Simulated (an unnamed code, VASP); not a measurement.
**AlFe in VASP and in the unnamed code**

The input INCAR:

```
SYSTEM = AlFe
ALGO = Normal ; EDIFF = 1E-6
ENCUT = 600 ; GGA = PE
GGA_COMPAT = .FALSE. ; ISIF = 2
ISMEAR = 0 ; IVDW = 12
LASPH = .TRUE. ; LCHARG = .FALSE.
LREAL = .FALSE. ; LWAVE = .FALSE.
NBANDS = 12 ; NELM = 120
PREC = Accurate ; SIGMA = 0.1
```

Contents of KPOINTS:

```
k-points
0
G
  14 14 14
  0 0 0
```

File POSCAR:

```
AlFe
1.0
    2.8385032542      0.0000000000      0.0000000000
    0.0000000000      2.8385032542      0.0000000000
    0.0000000000      0.0000000000      2.8385032542
Fe Al
1 1
Direct
    0.0000000000      0.0000000000      0.0000000000
    0.5000000000      0.5000000000      0.5000000000
```

Input for the unnamed code:

```yaml
crystal:
  lattice:
    - [2.8385032542, 0.0, 0.0]
    - [0.0, 2.8385032542, 0.0]
    - [0.0, 0.0, 2.8385032542]
  atoms:
    - { symbol: Fe, position: [0.0, 0.0, 0.0] }
    - { symbol: Al, position: [0.5, 0.5, 0.5] }
basis:
  ecutwfc: 420
kpoints:
  mp_grid: { grid: [14, 14, 14] }
  band_path:
    path:
      - [[0.0, 0.0, 0.0], [0.0, 0.5, 0.0], [0.5, 0.5, 0.0], [0.0, 0.0, 0.0], [0.5, 0.5, 0.5], [0.0, 0.5, 0.0]]
      - [[0.5, 0.5, 0.5], [0.5, 0.5, 0.0]]
    npoints: 10
hamiltonian:
  xc: pbe
  dispersion: d3bj
  pseudopotentials: { kind: paw, paw: { folder: soft_1 } }
scf:
  occupations: { method: gaussian, width: 0.1 }
  n_extra_bands: 7
output:
  forces: true
  stress: true
  eigenvalues: true
  dos: { projected: false, de: 0.02, nscf_kmesh: { grid: [21, 21, 21] } }
```

Alike in both runs: task single point; functional PBE; dispersion D3(BJ); k mesh 14 × 14 × 14; occupations gaussian, width 0.1 eV; no spin polarisation.

|  | VASP | unnamed code |
| --- | --- | --- |
| version | VASP 6.6.1 | unnamed code |
| potentials or method | VASP PAW PBE potentials, release 64 (Fe, Al) | scalar-relativistic, plane waves, PAW |
| plane-wave cutoff (eV) | 600 | 420 |
| valence electrons in the cell | 11 | 19 |

```tsv
	VASP	unnamed code	unnamed code less VASP
gap on the k mesh at the Fermi level (eV)	none	none	-
pressure (GPa)	0.0	0.0	-0.04
```

A gap of «none» marks a metal or a gap that the smearing closes. VASP's potentials hold 11 valence electrons a cell and the unnamed code's 19, so a difference there can come from the potentials and not from the codes.

How long it took:

|  | VASP | unnamed code |
| --- | --- | --- |
| wall time | not given | 1.9 s |
| run on | 1 core | 4 threads |
| processor | Intel Xeon 8259CL | Intel Xeon Platinum 8259CL (Skylake/Cascade Lake) |
| launch command | `mpirun -np 1 vasp_std > vasp.out` | `dft run input.yaml --threads 4 --pin off --max-ram 10240MiB --backend cpu --events-out ev --progress --plain --runs-dir out` |

Each run was timed once on a host shared with other jobs, which can slow it. A time includes anything else that the run computed. The unnamed code was a development build. These times show the scale of the cost.
